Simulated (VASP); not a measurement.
A run of VASP 6.6.1:

File INCAR:

```
PREC = Accurate
ENCUT = 520
EDIFF = 1E-6
ISMEAR = -1
SIGMA = 0.01
LREAL = Auto
LASPH = True
NELM = 100
ALGO = Normal
ISIF = 2
LWAVE = False
LCHARG = False
GGA = PE
IBRION = 2
NSW = 60
EDIFFG = -0.03
NELECT = 222.0
LUSENCCL = False
```

The input KPOINTS:

```
Automatic mesh
0
Gamma
  3 3 3
```

File POSCAR:

```
TaSi26C27
1.0
    0.0000000000      6.5370000000      6.5370000000
    6.5370000000      0.0000000000      6.5370000000
    6.5370000000      6.5370000000      0.0000000000
Ta Si C
1 26 27
Direct
    0.0000000000      0.0000000000      0.0000000000
    0.0000000000      0.0000000000      0.3333333333
    0.0000000000      0.0000000000      0.6666666667
    0.0000000000      0.3333333333      0.0000000000
    0.0000000000      0.3333333333      0.3333333333
    0.0000000000      0.3333333333      0.6666666667
    0.0000000000      0.6666666667      0.0000000000
    0.0000000000      0.6666666667      0.3333333333
    0.0000000000      0.6666666667      0.6666666667
    0.3333333333      0.0000000000      0.0000000000
    0.3333333333      0.0000000000      0.3333333333
    0.3333333333      0.0000000000      0.6666666667
    0.3333333333      0.3333333333      0.0000000000
    0.3333333333      0.3333333333      0.3333333333
    0.3333333333      0.3333333333      0.6666666667
    0.3333333333      0.6666666667      0.0000000000
    0.3333333333      0.6666666667      0.3333333333
    0.3333333333      0.6666666667      0.6666666667
    0.6666666667      0.0000000000      0.0000000000
    0.6666666667      0.0000000000      0.3333333333
    0.6666666667      0.0000000000      0.6666666667
    0.6666666667      0.3333333333      0.0000000000
    0.6666666667      0.3333333333      0.3333333333
    0.6666666667      0.3333333333      0.6666666667
    0.6666666667      0.6666666667      0.0000000000
    0.6666666667      0.6666666667      0.3333333333
    0.6666666667      0.6666666667      0.6666666667
    0.0833333333      0.0833333333      0.0833333333
    0.0833333333      0.0833333333      0.4166666667
    0.0833333333      0.0833333333      0.7500000000
    0.0833333333      0.4166666667      0.0833333333
    0.0833333333      0.4166666667      0.4166666667
    0.0833333333      0.4166666667      0.7500000000
    0.0833333333      0.7500000000      0.0833333333
    0.0833333333      0.7500000000      0.4166666667
    0.0833333333      0.7500000000      0.7500000000
    0.4166666667      0.0833333333      0.0833333333
    0.4166666667      0.0833333333      0.4166666667
    0.4166666667      0.0833333333      0.7500000000
    0.4166666667      0.4166666667      0.0833333333
    0.4166666667      0.4166666667      0.4166666667
    0.4166666667      0.4166666667      0.7500000000
    0.4166666667      0.7500000000      0.0833333333
    0.4166666667      0.7500000000      0.4166666667
    0.4166666667      0.7500000000      0.7500000000
    0.7500000000      0.0833333333      0.0833333333
    0.7500000000      0.0833333333      0.4166666667
    0.7500000000      0.0833333333      0.7500000000
    0.7500000000      0.4166666667      0.0833333333
    0.7500000000      0.4166666667      0.4166666667
    0.7500000000      0.4166666667      0.7500000000
    0.7500000000      0.7500000000      0.0833333333
    0.7500000000      0.7500000000      0.4166666667
    0.7500000000      0.7500000000      0.7500000000
```

Potentials or basis: VASP PAW PBE potentials, release 64 (Ta_pv, Si, C).

Run with:

```bash
$ cat potpaw_PBE.64/Ta_pv/POTCAR potpaw_PBE.64/Si/POTCAR potpaw_PBE.64/C/POTCAR > POTCAR
$ mpirun -np 1 vasp_std > vasp.out
```

Hardware: 1 × NVIDIA H100 80GB with 1 thread of Intel(R) Xeon(R) Platinum 8481C CPU @ 2.70GHz (Sapphire Rapids), on a shared host.

Question: Estimate the wall time of this run.

Answer: Wall time 7 min on 1 × NVIDIA H100 80GB with 1 thread of Intel(R) Xeon(R) Platinum 8481C CPU @ 2.70GHz (Sapphire Rapids), on a shared host, peak memory 1.7 GiB. Counts: scf iterations 69, k points 4, ion steps 8.
